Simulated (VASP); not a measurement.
# SnO in VASP: single point with PBE+D3(BJ)

Aim: the single point of SnO with PBE+D3(BJ).

Program: VASP 6.6.1. These are calculated values, not measurements. Logs are shortened: lines on timing, memory, paths and dates and some standing lists are left out, and cuts for length are marked.

### 1 The cell of the first run

The cell holds a slab with vacuum, 8 atoms: a = 3.820 Å, b = 3.820 Å, c = 22.226 Å, α = 90.00°, β = 90.00°, γ = 90.00°.

### 2 Single point, PBE+D3(BJ) (layers slid over each other)

File INCAR:

```
SYSTEM = SnO
  PREC = Accurate
  ENCUT = 1000
  EDIFF = 1E-6
  ISMEAR = 0
  SIGMA = 0.05
  LREAL = .FALSE.
  LASPH = .TRUE.
  NELM = 120
  ALGO = Normal
  ISIF = 2
  LWAVE = .FALSE.
  LCHARG = .TRUE.
  LDIPOL = .TRUE.
  IDIPOL = 3
  DIPOL = 0.5 0.5 0.404
  GGA = PE
  IVDW = 12
  LELF = .TRUE.
  LVHAR = .TRUE.
  LVACPOTAV = .TRUE.
  NBANDS = 50
  GGA_COMPAT = .FALSE.
  NELMDL = -8
```

File KPOINTS:

```
regular mesh
0
G
  7 7 1
  0 0 0
```

File POSCAR:

```
SnO
1.0
    3.8201629585      0.0000000000      0.0000000000
    0.0000000000      3.8201629585      0.0000000000
    0.0000000000      0.0000000000     22.2260830948
Sn O
4 4
Direct
    0.7500000000      0.2500000000      0.2024648239
    0.2500000000      0.7500000000      0.3087832219
    0.2500000000      1.1250000000      0.5000000000
    0.7500000000      0.6250000000      0.6063183980
    0.2500000000      0.2500000000      0.2556240229
    0.7500000000      0.7500000000      0.2556240229
    0.7500000000      1.1250000000      0.5531591990
    0.2500000000      0.6250000000      0.5531591990
```

Potentials or basis: VASP PAW PBE potentials, release 64 (Sn_d, O_h).

Run with:

```sh
cat potpaw_PBE.64/Sn_d/POTCAR potpaw_PBE.64/O_h/POTCAR > POTCAR
mpirun -np 1 vasp_std > vasp.out
```

OUTCAR:

```text
SYSTEM = SnO
   PREC = Accurate
   ENCUT = 1000
   EDIFF = 1E-6
   ISMEAR = 0
   LREAL = .FALSE.
   LASPH = .TRUE.
   NELM = 120
   ISIF = 2
   GGA = PE
   IVDW = 12
   NELMDL = -8
 IVDW          = 12

 ion  position               nearest neighbor table
   1  0.750  0.250  0.202-   5 2.25   6 2.25   6 2.25   5 2.25   2 3.59   2 3.59   2 3.59   2 3.59

   2  0.250  0.750  0.309-   5 2.25   6 2.25   5 2.25   6 2.25   1 3.59   1 3.59   1 3.59   1 3.59

   3  0.250  0.125  0.500-   7 2.25   8 2.25   8 2.25   7 2.25   4 3.59   4 3.59   4 3.59   4 3.59

   4  0.750  0.625  0.606-   7 2.25   8 2.25   7 2.25   8 2.25   3 3.59   3 3.59   3 3.59   3 3.59

   5  0.250  0.250  0.256-   1 2.25   2 2.25   2 2.25   1 2.25
   6  0.750  0.750  0.256-   1 2.25   2 2.25   1 2.25   2 2.25
   7  0.750  0.125  0.553-   3 2.25   4 2.25   4 2.25   3 2.25
   8  0.250  0.625  0.553-   3 2.25   4 2.25   3 2.25   4 2.25

  LATTYP: Found a simple tetragonal cell.
 ALAT       =     3.8201629585
 C/A-ratio  =     5.8180981639

  Lattice vectors:

 A1 = (   3.8201629585,   0.0000000000,   0.0000000000)
 A2 = (   0.0000000000,   3.8201629585,   0.0000000000)
 A3 = (   0.0000000000,   0.0000000000,  22.2260830948)

Analysis of symmetry for initial positions (statically):
=====================================================================
 Subroutine PRICEL returns:
 Original cell was already a primitive cell.

 Routine SETGRP: Setting up the symmetry group for a
 simple tetragonal supercell.

 Subroutine GETGRP returns: Found  4 space group operations
 (whereof  1 operations were pure point group operations)
 out of a pool of 16 trial point group operations.

The static configuration has the point symmetry C_1 .
 The point group associated with its full space group is C_2h.

Analysis of symmetry for dynamics (positions and initial velocities):
=====================================================================
 Subroutine PRICEL returns:
 Original cell was already a primitive cell.

 Routine SETGRP: Setting up the symmetry group for a
 simple tetragonal supercell.

 Subroutine GETGRP returns: Found  4 space group operations
 (whereof  1 operations were pure point group operations)
 out of a pool of 16 trial point group operations.

The dynamic configuration has the point symmetry C_1 .
 The point group associated with its full space group is C_2h.

 Subroutine INISYM returns: Found  4 space group operations
 (whereof  1 operations are pure point group operations),
 and found     1 'primitive' translations

----------------------------------------------------------------------------------------

                                     Primitive cell

  volume of cell :     324.3596

  direct lattice vectors                    reciprocal lattice vectors
     3.820162959  0.000000000  0.000000000     0.261768938  0.000000000  0.000000000
     0.000000000  3.820162959  0.000000000     0.000000000  0.261768938  0.000000000
     0.000000000  0.000000000 22.226083095     0.000000000  0.000000000  0.044992183

  length of vectors
     3.820162959  3.820162959 22.226083095     0.261768938  0.261768938  0.044992183

  position of ions in fractional coordinates (direct lattice)
     0.750000000  0.250000000  0.202464824
     0.250000000  0.750000000  0.308783222
     0.250000000  0.125000000  0.500000000
     0.750000000  0.625000000  0.606318398
     0.250000000  0.250000000  0.255624023
     0.750000000  0.750000000  0.255624023
     0.750000000  0.125000000  0.553159199
     0.250000000  0.625000000  0.553159199

  ion indices of the primitive-cell ions
   primitive index   ion index
                 1           1
                 2           2
                 3           3
                 4           4
                 5           5
                 6           6
                 7           7
                 8           8

----------------------------------------------------------------------------------------

 KPOINTS: regular mesh

Automatic generation of k-mesh.
 Grid dimensions read from file:
 generate k-points for:    7    7    1

 Generating k-lattice:

  Cartesian coordinates                     Fractional coordinates (reciprocal lattice)
     0.037395563  0.000000000  0.000000000     0.142857143  0.000000000  0.000000000
     0.000000000  0.037395563  0.000000000     0.000000000  0.142857143  0.000000000
     0.000000000  0.000000000  0.044992183     0.000000000  0.000000000  1.000000000

  Length of vectors
     0.037395563  0.037395563  0.044992183

  Shift w.r.t. Gamma in fractional coordinates (k-lattice)
     0.000000000  0.000000000  0.000000000

 Subroutine IBZKPT returns following result:
 ===========================================

 Found     16 irreducible k-points:

 Following reciprocal coordinates:
            Coordinates               Weight
  0.000000  0.000000  0.000000      1.000000
  0.142857  0.000000  0.000000      2.000000
  0.000000  0.142857  0.000000      2.000000
  0.285714  0.000000  0.000000      2.000000
  0.000000  0.285714  0.000000      2.000000
  0.428571  0.000000  0.000000      2.000000
[... 8 lines left out ...]
 -0.285714  0.428571  0.000000      4.000000
  0.428571  0.428571  0.000000      4.000000
   k-points           NKPTS =     16   k-points in BZ     NKDIM =     16   number of bands    NBANDS=     50
   number of dos      NEDOS =    301   number of ions     NIONS =      8
   total plane-waves  NPLWV = 384000
   dimension x,y,z NGX =    40 NGY =   40 NGZ =  240
   dimension x,y,z NGXF=    80 NGYF=   80 NGZF=  480
   ions per type =               4   4
   NGX,Y,Z   is equivalent  to a cutoff of  17.41, 17.41, 17.95 a.u.
   NGXF,Y,Z  is equivalent  to a cutoff of  34.81, 34.81, 35.90 a.u.
 SYSTEM =  SnO
   PREC   = accura    normal or accurate (medium, high low for compatibility)
   ISTART =      0    job   : 0-new  1-cont  2-samecut
   ICHARG =      2    charge: 1-file 2-atom 10-const
   ISPIN  =      1    spin polarized calculation?
   LNONCOLLINEAR =      F non collinear calculations
   LSORBIT =      F    spin-orbit coupling
   LASPH  =      T    aspherical Exc in radial PAW
   ENCUT  = 1000.0 eV  73.50 Ry    8.57 a.u.   9.85  9.85 57.31*2*pi/ulx,y,z
   NELM   =    120;   NELMIN=  2; NELMDL= -8     # of ELM steps
   EDIFF  = 0.1E-05   stopping-criterion for ELM
   LREAL  =      F    real-space projection
   EDIFFG = 0.1E-04   stopping-criterion for IOM
   NSW    =      0    number of steps for IOM
   IBRION =     -1    ionic relax: 0-MD 1-quasi-New 2-CG
   NFREE  =      0    steps in history (QN), initial steepest desc. (CG)
   ISIF   =      2    stress and relaxation
   ISYM   =      2    0-nonsym 1-usesym 2-fastsym
   POTIM  = 0.5000    time-step for ionic-motion
   TEBEG  =    0.0;   TEEND  =   0.0 temperature during run
   PSTRESS=    0.0 pullay stress
   NELECT =      80.0000    total number of electrons
   NUPDOWN=      -1.0000    fix difference up-down
   EMIN   =  10.00;   EMAX   =-10.00  energy-range for DOS
   EFERMI =   0.00;   METHOD = LEGACY
   ISMEAR =     0;   SIGMA  =   0.05  broadening in eV -4-tet -1-fermi 0-gaus
   EFERMI_NEDOS =   21; number of points for ismear=-14 and -15
   IALGO  =     38    algorithm
   IMIX   =      4    mixing-type and parameters
     AMIX     =   0.40;   BMIX     =  1.00
     AMIX_MAG =   1.60;   BMIX_MAG =  1.00
  volume/ion in A,a.u.               =      40.54       273.61
  Fermi-wavevector in a.u.,A,eV,Ry     =   1.026666  1.940118 14.341132  1.054043
  Thomas-Fermi vector in A             =   2.160571
   LORBIT       =      0    0 simple, 1 ext, 2 COOP (PROOUT), +10 PAW based schemes
   GGA     = PE    functional components
   LHFCALC =     F    Hartree Fock is set to
   AEXX    =    0.0000 exact exchange contribution
   IVDW    =    12    specifies the selected vdW correction
   LEPSILON=     F    determine dielectric tensor
   LRPA    =     F    only Hartree local field effects (RPA)
 non-spin polarized calculation
 Gauss-broadening in eV      SIGMA  =   0.05
  energy-cutoff  :     1000.00
  volume of cell :      324.36
 maximum number of plane-waves:     23352
   NGX = 19   NGY = 19   NGZ =115

 dipolmoment           0.000000      0.000000      0.000132 electrons x Angstroem

 number of electron      79.9999989 magnetization

 dipolmoment           0.000000      0.000000     -0.000004 electrons x Angstroem

 Free energy of the ion-electron system (eV)
  ---------------------------------------------------
  ext. energy  EPLUGINS =         0.00000000
  ---------------------------------------------------
  free energy    TOTEN  =       -45.19575972 eV

  energy without entropy =      -45.19575972  energy(sigma->0) =      -45.19575972

 E-fermi :   0.1406     XC(G=0):  -5.3250

 val. band max:       -0.1222491550   @ k =   0.1429   0.1429   0.0000
 cond. band min:       2.3796880559   @ k =   0.4286   0.0000   0.0000
 fundamental gap:      2.5019372109
 Fermi energy:         0.1406477956

 k-point     1 :       0.0000    0.0000    0.0000
  band No.  band energies     occupation
      1     -20.9566      2.00000
      2     -20.9566      2.00000
      3     -20.5962      2.00000
      4     -20.5961      2.00000
      5     -20.5586      2.00000
      6     -20.5582      2.00000
[... 42 lines left out ...]
     49       5.3082      0.00000
     50       5.3229      0.00000

 k-point     2 :       0.1429    0.0000    0.0000
  band No.  band energies     occupation
      1     -20.9477      2.00000
      2     -20.9477      2.00000
      3     -20.5967      2.00000
      4     -20.5967      2.00000
      5     -20.5601      2.00000
      6     -20.5597      2.00000
[... 734 lines left out ...]
 k-point    16 :       0.4286    0.4286    0.0000
  band No.  band energies     occupation
      1     -20.8974      2.00000
      2     -20.8973      2.00000
      3     -20.8834      2.00000
      4     -20.8833      2.00000
      5     -20.5631      2.00000
      6     -20.5630      2.00000
[... 42 lines left out ...]
     49       6.3512      0.00000
     50       6.4108      0.00000

------------------------ aborting loop because EDIFF is reached ----------------------------------------

 Edisp (eV)   -1.23372

 E8    (eV) :    -0.5454

  FORCE on cell =-STRESS in cart. coord.  units (eV):
  Direction    XX          YY          ZZ          XY          YZ          ZX
  --------------------------------------------------------------------------------------
  -------------------------------------------------------------------------------------
  Total       0.23905     0.30079     0.06697     0.00000     0.15833     0.00000
  in kB       1.18079     1.48578     0.33082     0.00000     0.78206     0.00000
  external pressure =        1.00 kB  Pullay stress =        0.00 kB

 VOLUME and BASIS-vectors are now :
 -----------------------------------------------------------------------------
  energy-cutoff  :     1000.00
  volume of cell :      324.36
      direct lattice vectors                 reciprocal lattice vectors
     3.820162959  0.000000000  0.000000000     0.261768938  0.000000000  0.000000000
     0.000000000  3.820162959  0.000000000     0.000000000  0.261768938  0.000000000
     0.000000000  0.000000000 22.226083095     0.000000000  0.000000000  0.044992183

 POSITION                                       TOTAL-FORCE (eV/Angst)
 -----------------------------------------------------------------------------------
      2.86512      0.95504      4.50000         0.000000     -0.002998     -0.074872
      0.95504      2.86512      6.86304         0.000000     -0.016832      0.120589
      0.95504      0.47752     11.11304         0.000000      0.016832     -0.120589
      2.86512      2.38760     13.47608         0.000000      0.002998      0.074872
      0.95504      0.95504      5.68152         0.000000     -0.014941      0.005223
      2.86512      2.86512      5.68152         0.000000      0.005861      0.005728
      2.86512      0.47752     12.29456         0.000000     -0.005861     -0.005728
      0.95504      2.38760     12.29456         0.000000      0.014941     -0.005223
 -----------------------------------------------------------------------------------
    total drift:                               -0.000000      0.000000     -0.000349

  FREE ENERGIE OF THE ION-ELECTRON SYSTEM (eV)
  ---------------------------------------------------
  free  energy   TOTEN  =       -46.4294755360 eV

  energy  without entropy=      -46.4294755360  energy(sigma->0) =      -46.42947554

 vacuum level on the upper side and lower side of the slab         5.025         5.025
```

Wall time 28 min (1 thread of Intel Xeon Platinum 8488C (Sapphire Rapids), shared host); peak memory 1 GiB.

What came out:

| Property | Result |
| --- | --- |
| Free energy | -46.4295 eV |
| Largest force | 0.122 eV/Å |
| Band gap on the k mesh | 2.50 eV (least direct gap 2.58 eV) |
| Dispersion energy per atom | -0.154 eV |

Forces on the atoms (eV/Å):
```
Sn   0.000 -0.003 -0.075
Sn   0.000 -0.017  0.121
Sn   0.000  0.017 -0.121
Sn   0.000  0.003  0.075
O    0.000 -0.015  0.005
O    0.000  0.006  0.006
O    0.000 -0.006 -0.006
O    0.000  0.015 -0.005
```

Caveat: the cell differs from its parent crystal (layers slid over each other); spin-orbit coupling is left out, which moves the levels of the heavy elements.
